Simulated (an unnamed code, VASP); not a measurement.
One calculation of TaTe, two programs

The input INCAR:

```
SYSTEM = TaTe
PREC = Accurate
ENCUT = 500
EDIFF = 1E-7
ISMEAR = -1
SIGMA = 0.05
LREAL = .False.
LASPH = .True.
NELM = 120
ALGO = Normal
ISIF = 3
LWAVE = .False.
LCHARG = .False.
GGA = PS
IVDW = 12
IBRION = 2
NSW = 60
EDIFFG = -0.01
GGA_COMPAT = .False.
NELMIN = 4
```

File KPOINTS:

```
Automatic mesh
0
Gamma
  7 7 7
  0 0 0
```

The input POSCAR:

```
TaTe
1.0
    3.6169455900      0.0000000000      0.0000000000
    0.0000000000      3.6169455900      0.0000000000
    0.0000000000      0.0000000000      3.6169455900
Ta Te
1 1
Direct
    0.0000000000      0.0000000000      0.0000000000
    0.5000000000      0.5000000000      0.5000000000
```

Contents of input.yaml:

```yaml
crystal:
  lattice:
    - [3.61694559, 0.0, 0.0]
    - [0.0, 3.61694559, 0.0]
    - [0.0, 0.0, 3.61694559]
  atoms:
    - { symbol: Ta, position: [0.0, 0.0, 0.0] }
    - { symbol: Te, position: [0.5, 0.5, 0.5] }
hamiltonian:
  xc: pbesol
  pseudopotentials: { kind: paw }
  dispersion: d3bj
kpoints:
  mp_grid: { grid: [7, 7, 7] }
scf:
  occupations: { method: fermi_dirac, width: 0.05 }
output:
  forces: true
  stress: true
  eigenvalues: true
  write_density: true
  write_potential: true
  elf: true
  volumetric_format: npy
relax:
  f_tol: 0.01
  max_steps: 40
  cell: { stress_tol: 0.05 }
```

Alike in both runs: task relaxation of cell and atoms; functional PBEsol; dispersion D3(BJ); k mesh 7 × 7 × 7; occupations fermi-dirac, width 0.05 eV; no spin polarisation.

|  | VASP | unnamed code |
| --- | --- | --- |
| version | VASP 6.6.1 | unnamed code |
| potentials or method | VASP PAW PBE potentials, release 64 (Ta_pv, Te) | unnamed-code PAW |
| plane-wave cutoff (eV) | 500 | 420 |
| valence electrons in the cell | 17 | 29 |

The unnamed code gave:

```
gap on the k mesh at the Fermi level, each at its own relaxed structure (eV) : none
relaxed volume (Å³/atom)                                                     : 18.56
relaxed cell length with the largest relative difference (Å)                 : 3.336
```

Question: Estimate VASP's values.

Answer: gap on the k mesh at the Fermi level, each at its own relaxed structure (eV): none; relaxed volume (Å³/atom): 18.58; relaxed cell length with the largest relative difference (Å): 3.337.

VASP's potentials were made for PBE, not for PBEsol. A gap of «none» marks a metal or a gap that the smearing closes. VASP's potentials hold 17 valence electrons a cell and the unnamed code's 29, so a difference there can come from the potentials and not from the codes.

Neither program's run includes spin-orbit coupling. Noted on VASP's run: the volume moved by over 15 %. Noted on the unnamed code's run: the volume moved by over 15 %; the plane-wave basis is chosen anew once the cell has moved, so the energies of steps on either side of that aren't comparable.

Run times:

- unnamed code: 5.9 s of wall time on 2 threads of an Intel Xeon at 2.7 GHz, started by `dft run input.yaml --threads 2 --pin off --max-ram 5632MiB --backend cpu --events-out ev --progress --plain --runs-dir out`.

Each run was timed once on a host shared with other jobs, which can slow it. The unnamed code's time covers its whole relaxation, of 6 steps. The unnamed code was a development build. These times show the scale of the cost.
